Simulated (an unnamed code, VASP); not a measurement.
**One calculation of C17O, two programs**

Contents of INCAR:

```
SYSTEM = C17O
PREC = Accurate ; ENCUT = 520
EDIFF = 1E-7 ; ISMEAR = 0
SIGMA = 0.05 ; LREAL = Auto
LASPH = .True. ; NELM = 60
ALGO = Normal ; ISIF = 2
LWAVE = .False. ; LCHARG = .True.
LDIPOL = .True. ; IDIPOL = 3
DIPOL = 0.5 0.5 0.311 ; GGA = PE
IVDW = 12 ; LELF = .True.
LVHAR = .True. ; LVACPOTAV = .True.
NBANDS = 52
```

The input KPOINTS:

```
Automatic mesh
0
Gamma
  6 6 1
  0 0 0
```

Contents of POSCAR:

```
C17O
1.0
    4.9298867130      0.0000000000      0.0000000000
   -0.0081547558      4.4132984516      0.0000000000
    0.0000000000      0.0000000000     23.6650337471
C O
17 1
Direct
    0.3745684085      0.7405378974      0.1690257467
    0.8745684085      0.7405378974      0.1690257467
    0.1243974091      0.6365956441      0.1920114160
    0.6243974091      0.6365956441      0.1920114160
    0.1240513173      0.4291046681      0.2380452569
    0.6240513173      0.4291046681      0.2380452569
    0.3738803179      0.3251624149      0.2610309261
    0.8738803179      0.3251624149      0.2610309261
    0.3735338584      0.1126520408      0.3070664644
    0.8735338584      0.1126520408      0.3070664644
    0.1233638388      0.0072945126      0.3289983678
    0.6233638388      0.0072945126      0.3289983678
    0.1229920122      0.7810454900      0.3748118563
    0.6229920122      0.7810454900      0.3748118563
    0.3728273188      0.6826774530      0.3936201337
    0.8728273188      0.6826774530      0.3936201337
    0.7478273188      1.4326774530      0.5563074149
    0.7478273188      1.4326774530      0.5077125127
```

Input for the unnamed code:

```yaml
crystal:
  lattice:
    - [4.929886713, 0.0, 0.0]
    - [-0.0081547558, 4.4132984516, 0.0]
    - [0.0, 0.0, 23.6650337471]
  atoms:
    - { symbol: C, position: [0.3745684085, 0.7405378974, 0.1690257467] }
    - { symbol: C, position: [0.8745684085, 0.7405378974, 0.1690257467] }
    - { symbol: C, position: [0.1243974091, 0.6365956441, 0.192011416] }
    - { symbol: C, position: [0.6243974091, 0.6365956441, 0.192011416] }
    - { symbol: C, position: [0.1240513173, 0.4291046681, 0.2380452569] }
    - { symbol: C, position: [0.6240513173, 0.4291046681, 0.2380452569] }
    - { symbol: C, position: [0.3738803179, 0.3251624149, 0.2610309261] }
    - { symbol: C, position: [0.8738803179, 0.3251624149, 0.2610309261] }
    - { symbol: C, position: [0.3735338584, 0.1126520408, 0.3070664644] }
    - { symbol: C, position: [0.8735338584, 0.1126520408, 0.3070664644] }
    - { symbol: C, position: [0.1233638388, 0.0072945126, 0.3289983678] }
    - { symbol: C, position: [0.6233638388, 0.0072945126, 0.3289983678] }
    - { symbol: C, position: [0.1229920122, 0.78104549, 0.3748118563] }
    - { symbol: C, position: [0.6229920122, 0.78104549, 0.3748118563] }
    - { symbol: C, position: [0.3728273188, 0.682677453, 0.3936201337] }
    - { symbol: C, position: [0.8728273188, 0.682677453, 0.3936201337] }
    - { symbol: O, position: [0.7478273188, 1.432677453, 0.5077125127] }
    - { symbol: C, position: [0.7478273188, 1.432677453, 0.5563074149] }
basis:
  ecutwfc: 420
kpoints:
  mp_grid: { grid: [6, 6, 1] }
hamiltonian:
  xc: pbe
  pseudopotentials: { kind: paw, paw: { folder: soft_1 } }
  dispersion: d3bj
scf:
  occupations: { method: gaussian, width: 0.05 }
output:
  forces: true
  eigenvalues: true
efield:
  axis: 3
  dipole_correction: true
  ramp_width: 0.04
```

Alike in both runs: task single point; functional PBE; dispersion D3(BJ); k mesh 6 × 6 × 1; occupations gaussian, width 0.05 eV; no spin polarisation.

```csv
,VASP,unnamed code
version,VASP 6.6.1,unnamed code
potentials or method,"VASP PAW PBE potentials, release 64 (C, O)","scalar-relativistic, plane waves, PAW"
plane-wave cutoff (eV),520,420
valence electrons in the cell,74,74
```

VASP gave:

```
gap on the k mesh at the Fermi level (eV)  : none
rms of the force components (eV/Å)         : 0.738
work function, face that differs most (eV) : 5.88
```

Question: Which values does the unnamed code return?

Answer: gap on the k mesh at the Fermi level (eV): none; rms of the force components (eV/Å): 0.790; work function, face that differs most (eV): 5.92.

A gap of «none» marks a metal or a gap that the smearing closes.

Time and hardware:

- unnamed code: 101 s of wall time on 1 thread of an Arm Neoverse V2, started by `dft run input.yaml --threads 1 --pin off --max-ram 3072MiB --backend cpu --events-out ev --progress --plain --runs-dir out`.

Each run was timed once on a host shared with other jobs, which can slow it. A time includes anything else that the run computed. The unnamed code was a development build. These times show the scale of the cost.
